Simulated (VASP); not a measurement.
# Si2W (I4/mmm) in VASP: single point with r2SCAN

Aim: the single point of Si2W with r2SCAN.

Everything below comes from runs of VASP 6.6.1. Logs are shortened: lines on timing, memory, paths and dates and some standing lists are left out, and cuts for length are marked.

### Step 1. The cell of the first run

It takes space group I4/mmm (No. 139, tetragonal). Conventional cell: a = 3.211 Å, b = 3.211 Å, c = 7.805 Å, α = 90.00°, β = 90.00°, γ = 90.00°. Within 3.4 Å of Si (site symmetry 4mm) lie 9 Si at 2.58 to 3.21 Å and 5 W at 2.61 Å. W (site symmetry 4/mmm) has 10 Si at 2.61 Å and 4 W at 3.21 Å within 3.4 Å.

### Step 2. Single point, r2SCAN

POSCAR

```
Si2W
1.0
    4.5414542563      0.0000000000      0.0000000000
    0.0000000000      4.5148876182      0.0000000000
    2.2707271281      1.1420443046      1.9626350900
Si W
2 1
Direct
    0.6651751049      0.3303502098      0.6696497902
    0.3348248951      0.6696497902      0.3303502098
    0.0000000000      0.0000000000      0.0000000000
```

INCAR.step1

```
SYSTEM = Si2W
  PREC = Accurate
  ENCUT = 520
  ISMEAR = 0
  SIGMA = 0.1
  LREAL = .FALSE.
  LASPH = .TRUE.
  NELM = 60
  NBANDS = 18
  ISYM = 0
  GGA = PE
  ALGO = Normal
  EDIFF = 1E-4
  LWAVE = .TRUE.
  LCHARG = .FALSE.
```

INCAR.step2

```
SYSTEM = Si2W
  PREC = Accurate
  ENCUT = 520
  EDIFF = 1E-7
  ISMEAR = 0
  SIGMA = 0.1
  LREAL = .FALSE.
  LASPH = .TRUE.
  NELM = 60
  ALGO = Normal
  ISIF = 2
  LWAVE = .FALSE.
  LCHARG = .TRUE.
  METAGGA = R2SCAN
  LMIXTAU = .TRUE.
  LELF = .TRUE.
  LVHAR = .TRUE.
  NBANDS = 18
  ISYM = 0
  ISTART = 1
```

KPOINTS

```
Automatic mesh
0
G
  8 8 17
  0 0 0
```

Potentials or basis: VASP PAW PBE potentials, release 64 (Si, W_sv).

On the command line:

```sh
$ cat potpaw_PBE.64/Si/POTCAR potpaw_PBE.64/W_sv/POTCAR > POTCAR
$ cp INCAR.step1 INCAR
$ mpirun -np 1 vasp_std > vasp.out
$ cp INCAR.step2 INCAR
$ mpirun -np 1 vasp_std > vasp.out
```

OUTCAR:

```text
SYSTEM = Si2W
   PREC = Accurate
   ENCUT = 520
   EDIFF = 1E-7
   ISMEAR = 0
   LREAL = .FALSE.
   LASPH = .TRUE.
   NELM = 60
   ISIF = 2
   METAGGA = R2SCAN
   ISYM = 0
   ISTART = 1

 ion  position               nearest neighbor table
   1  0.665  0.330  0.670-   2 2.58   3 2.61   3 2.61   3 2.61   3 2.61   3 2.61   2 2.63   2 2.63
                             2 2.63   2 2.63
   2  0.335  0.670  0.330-   1 2.58   3 2.61   3 2.61   3 2.61   3 2.61   3 2.61   1 2.63   1 2.63
                             1 2.63   1 2.63
   3  0.000  0.000  0.000-   1 2.61   2 2.61   2 2.61   1 2.61   1 2.61   2 2.61   1 2.61   2 2.61
                             2 2.61   1 2.61

IMPORTANT INFORMATION: All symmetrisations will be switched off!
NOSYMM: (Re-)initialisation of all symmetry stuff for point group C_1.

----------------------------------------------------------------------------------------

                                     Primitive cell

  volume of cell :      40.2422

  direct lattice vectors                    reciprocal lattice vectors
     4.541454256  0.000000000  0.000000000     0.220193785  0.000000000 -0.254759534
     0.000000000  4.514887618  0.000000000     0.000000000  0.221489455 -0.128883241
     2.270727128  1.142044305  1.962635090     0.000000000  0.000000000  0.509519067

  length of vectors
     4.541454256  4.514887618  3.211293101     0.336730935  0.256258597  0.509519067

  position of ions in fractional coordinates (direct lattice)
     0.665175105  0.330350210  0.669649790
     0.334824895  0.669649790  0.330350210
     0.000000000  0.000000000  0.000000000

  ion indices of the primitive-cell ions
   primitive index   ion index
                 1           1
                 2           2
                 3           3

----------------------------------------------------------------------------------------

 KPOINTS: Automatic mesh

Automatic generation of k-mesh.
 Grid dimensions read from file:
 generate k-points for:    8    8   17

 Generating k-lattice:

  Cartesian coordinates                     Fractional coordinates (reciprocal lattice)
     0.027524223  0.000000000 -0.031844942     0.125000000  0.000000000 -0.000000000
     0.000000000  0.027686182 -0.016110405     0.000000000  0.125000000  0.000000000
     0.000000000  0.000000000  0.029971710     0.000000000  0.000000000  0.058823529

  Length of vectors
     0.042091367  0.032032325  0.029971710

  Shift w.r.t. Gamma in fractional coordinates (k-lattice)
     0.000000000  0.000000000  0.000000000

 -----------------------------------------------------------------------------
|                                                                             |
|           W    W    AA    RRRRR   N    N  II  N    N   GGGG   !!!           |
|           W    W   A  A   R    R  NN   N  II  NN   N  G    G  !!!           |
|           W    W  A    A  R    R  N N  N  II  N N  N  G       !!!           |
|           W WW W  AAAAAA  RRRRR   N  N N  II  N  N N  G  GGG   !            |
|           WW  WW  A    A  R   R   N   NN  II  N   NN  G    G                |
|           W    W  A    A  R    R  N    N  II  N    N   GGGG   !!!           |
|                                                                             |
|     Your reciprocal lattice and k-lattice belong to different lattice       |
|     classes:                                                                |
|                                                                             |
|        The reciprocal lattice is body-centered tetragonal,                  |
|        whereas your k-lattice is triclinic.                                 |
|                                                                             |
|     Results are often still useful ...                                      |
|                                                                             |
 -----------------------------------------------------------------------------

 WARNING: IBZKPT: internal override: KBLOWUP is changed to .FALSE.
      ... skipping the blow-up phase ...

 Subroutine IBZKPT returns following result:
 ===========================================

 Found    546 irreducible k-points:

 Following reciprocal coordinates:
            Coordinates               Weight
  0.000000  0.000000  0.000000      1.000000
  0.125000  0.000000  0.000000      2.000000
  0.250000  0.000000  0.000000      2.000000
  0.375000  0.000000  0.000000      2.000000
  0.500000  0.000000  0.000000      1.000000
  0.000000  0.125000  0.000000      2.000000
[... 16 lines left out ...]
  0.125000  0.375000  0.000000      2.000000
  0.250000  0.375000  0.000000      2.000000
 [... further k-points ...]
   k-points           NKPTS =    546   k-points in BZ     NKDIM =    546   number of bands    NBANDS=     18
   number of dos      NEDOS =    301   number of ions     NIONS =      3
   total plane-waves  NPLWV =  31104
   dimension x,y,z NGX =    36 NGY =   36 NGZ =   24
   dimension x,y,z NGXF=    72 NGYF=   72 NGZF=   48
   ions per type =               2   1
   NGX,Y,Z   is equivalent  to a cutoff of  13.18, 13.26, 12.42 a.u.
   NGXF,Y,Z  is equivalent  to a cutoff of  26.36, 26.51, 24.85 a.u.
 SYSTEM =  Si2W
   PREC   = accura    normal or accurate (medium, high low for compatibility)
   ISTART =      1    job   : 0-new  1-cont  2-samecut
   ICHARG =      0    charge: 1-file 2-atom 10-const
   ISPIN  =      1    spin polarized calculation?
   LNONCOLLINEAR =      F non collinear calculations
   LSORBIT =      F    spin-orbit coupling
   LASPH  =      T    aspherical Exc in radial PAW
   ENCUT  =  520.0 eV  38.22 Ry    6.18 a.u.   8.44  8.39  5.97*2*pi/ulx,y,z
   NELM   =     60;   NELMIN=  2; NELMDL=  0     # of ELM steps
   EDIFF  = 0.1E-06   stopping-criterion for ELM
   LREAL  =      F    real-space projection
   EDIFFG = 0.1E-05   stopping-criterion for IOM
   NSW    =      0    number of steps for IOM
   IBRION =     -1    ionic relax: 0-MD 1-quasi-New 2-CG
   NFREE  =      0    steps in history (QN), initial steepest desc. (CG)
   ISIF   =      2    stress and relaxation
   ISYM   =      0    0-nonsym 1-usesym 2-fastsym
   POTIM  = 0.5000    time-step for ionic-motion
   TEBEG  =    0.0;   TEEND  =   0.0 temperature during run
   PSTRESS=    0.0 pullay stress
   NELECT =      22.0000    total number of electrons
   NUPDOWN=      -1.0000    fix difference up-down
   EMIN   =  10.00;   EMAX   =-10.00  energy-range for DOS
   EFERMI =   0.00;   METHOD = LEGACY
   ISMEAR =     0;   SIGMA  =   0.10  broadening in eV -4-tet -1-fermi 0-gaus
   EFERMI_NEDOS =   21; number of points for ismear=-14 and -15
   IALGO  =     38    algorithm
   IMIX   =      4    mixing-type and parameters
     AMIX     =   0.40;   BMIX     =  1.00
     AMIX_MAG =   1.60;   BMIX_MAG =  1.00
  volume/ion in A,a.u.               =      13.41        90.52
  Fermi-wavevector in a.u.,A,eV,Ry     =   1.338614  2.529613 24.380095  1.791886
  Thomas-Fermi vector in A             =   2.467070
   LORBIT       =      0    0 simple, 1 ext, 2 COOP (PROOUT), +10 PAW based schemes
   METAGGA = R2SCAN    functional components
   LHFCALC =     F    Hartree Fock is set to
   AEXX    =    0.0000 exact exchange contribution
   IVDW    =     0    specifies the selected vdW correction
   LEPSILON=     F    determine dielectric tensor
   LRPA    =     F    only Hartree local field effects (RPA)
 non-spin polarized calculation
 Gauss-broadening in eV      SIGMA  =   0.10
  energy-cutoff  :      520.00
  volume of cell :       40.24
 maximum number of plane-waves:      1104
 NGX is ok and might be reduce to    36

 number of electron      22.0000000 magnetization

 Free energy of the ion-electron system (eV)
  ---------------------------------------------------
  ext. energy  EPLUGINS =         0.00000000
  ---------------------------------------------------
  free energy    TOTEN  =       -69.81391939 eV

  energy without entropy =      -69.81224096  energy(sigma->0) =      -69.81308018

 E-fermi :  11.9616     XC(G=0): -13.5285

 val. band max:       11.9519666819   @ k =   0.1250  -0.3750   0.1176
 cond. band min:      11.9855863160   @ k =   0.0000   0.0000   0.0588
 fundamental gap:      0.0336196340
 Fermi energy:        11.9615806793

 k-point     1 :       0.0000    0.0000    0.0000
  band No.  band energies     occupation
      1     -63.7492      2.00000
      2     -27.3825      2.00000
      3     -27.3542      2.00000
      4     -27.3514      2.00000
      5      -2.9036      2.00000
      6       4.7247      2.00000
[... 10 lines left out ...]
     17      18.0104      0.00000
     18      18.0121      0.00000

 k-point     2 :       0.1250    0.0000    0.0000
  band No.  band energies     occupation
      1     -63.7479      2.00000
      2     -27.3885      2.00000
      3     -27.3798      2.00000
      4     -27.3494      2.00000
      5      -2.5886      2.00000
      6       4.7415      2.00000
[... 10 lines left out ...]
     17      18.1079      0.00000
     18      19.0364      0.00000

 k-point     3 :       0.2500    0.0000    0.0000
  band No.  band energies     occupation
      1     -63.7447      2.00000
      2     -27.4735      2.00000
      3     -27.3734      2.00000
      4     -27.3415      2.00000
      5      -1.6787      2.00000
      6       4.4594      2.00000
[... 10 lines left out ...]
     17      19.3553      0.00000
     18      21.1491      0.00000

 k-point     4 :       0.3750    0.0000    0.0000
  band No.  band energies     occupation
      1     -63.7416      2.00000
      2     -27.5573      2.00000
      3     -27.3670      2.00000
      4     -27.3335      2.00000
      5      -0.2750      2.00000
      6       3.2087      2.00000
[... 375 lines left out ...]
      4     -27.3527      2.00000
      5      -1.2946      2.00000
      6       1.3236      2.00000
[... 10 lines left out ...]
     17      20.2165      0.00000
     18      20.2182      0.00000

 k-point    23 :       0.1250    0.3750    0.0000
  band No.  band energies     occupation
      1     -63.7477      2.00000
      2     -27.3980      2.00000
      3     -27.3896      2.00000
      4     -27.3508      2.00000
      5      -0.5864      2.00000
      6       0.9481      2.00000
[... 10 lines left out ...]
     17      19.8015      0.00000
     18      20.3479      0.00000

 k-point    24 :       0.2500    0.3750    0.0000
  band No.  band energies     occupation
      1     -63.7446      2.00000
      2     -27.4743      2.00000
      3     -27.3862      2.00000
      4     -27.3424      2.00000
      5       0.2198      2.00000
      6       1.4471      2.00000
[... 10 lines left out ...]
     17      18.7195      0.00000
     18      19.7854      0.00000

 [... further k-points ...]

------------------------ aborting loop because EDIFF is reached ----------------------------------------

  FORCE on cell =-STRESS in cart. coord.  units (eV):
  Direction    XX          YY          ZZ          XY          YZ          ZX
  --------------------------------------------------------------------------------------
  -------------------------------------------------------------------------------------
  Total        0.0851652      0.0407991      0.0874278     -0.0015570      0.0393106     -0.0012664
  in kB        3.3907139      1.6243499      3.4807977     -0.0619882      1.5650874     -0.0504186
  external PRESSURE =       2.8319538 kB  Pullay stress =       0.0000000 kB

 VOLUME and BASIS-vectors are now :
 -----------------------------------------------------------------------------
  energy-cutoff  :      520.00
  volume of cell :       40.24
      direct lattice vectors                 reciprocal lattice vectors
     4.541454256  0.000000000  0.000000000     0.220193785  0.000000000 -0.254759534
     0.000000000  4.514887618  0.000000000     0.000000000  0.221489455 -0.128883241
     2.270727128  1.142044305  1.962635090     0.000000000  0.000000000  0.509519067

 POSITION                                       TOTAL-FORCE (eV/Angst)
 -----------------------------------------------------------------------------------
      4.54145      2.25626      1.31428         0.000283      0.003712     -0.001396
      2.27073      3.40067      0.64836        -0.000283     -0.003712      0.001396
      0.00000      0.00000      0.00000        -0.000000     -0.000000     -0.000000
 -----------------------------------------------------------------------------------
    total drift:                                0.000000     -0.000000     -0.000000

  FREE ENERGIE OF THE ION-ELECTRON SYSTEM (eV)
  ---------------------------------------------------
  free  energy   TOTEN  =       -69.8139193940 eV

  energy  without entropy=      -69.8122409591  energy(sigma->0) =      -69.81308018
```

Run time: 32 min. Hardware: 1 thread of AMD EPYC 7R13 (Zen 3), shared host; peak memory 0.44 GiB.

What came out:

```yaml
Free_energy: -69.8139 eV
Pressure: 0.3 GPa
Largest_force: 0.004 eV/Å
Band_gap_on_the_k_mesh: zero (bands 11 and 12 overlap by 1.25 eV)
```

Forces on the atoms (eV/Å):
```
Si   0.000  0.004 -0.001
Si   0.000 -0.004  0.001
W    0.000  0.000  0.000
```

Stress tensor (GPa, compression positive):
```
 0.34 -0.01 -0.01
-0.01  0.16  0.16
-0.01  0.16  0.35
```

Levels at points of the mesh, in eV from the Fermi level:
| k point | band 8 | band 9 | band 10 | band 11 | band 12 | band 13 | band 14 | band 15 |
| --- | --- | --- | --- | --- | --- | --- | --- | --- |
| (0.00, 0.00, 0.00) | -3.38 | -3.03 | -3.03 | 0.62 | 3.06 | 3.19 | 3.21 | 3.22 |
| (0.50, 0.00, 0.00) | -5.20 | -2.99 | -2.85 | -0.47 | 2.96 | 3.03 | 4.23 | 4.86 |
| (0.00, 0.50, 0.00) | -2.66 | -0.94 | -0.94 | -0.51 | -0.51 | 0.81 | 4.95 | 5.61 |
| (0.50, 0.50, 0.00) | -5.20 | -2.99 | -2.85 | -0.47 | 2.96 | 3.03 | 4.23 | 4.86 |

Caveat: the PAW data sets were made with another functional, which shifts forces and pressure a little; spin-orbit coupling is left out, which moves the levels of the heavy elements.

The gap in the log of VASP goes by the Fermi energy; the results here count the filled bands.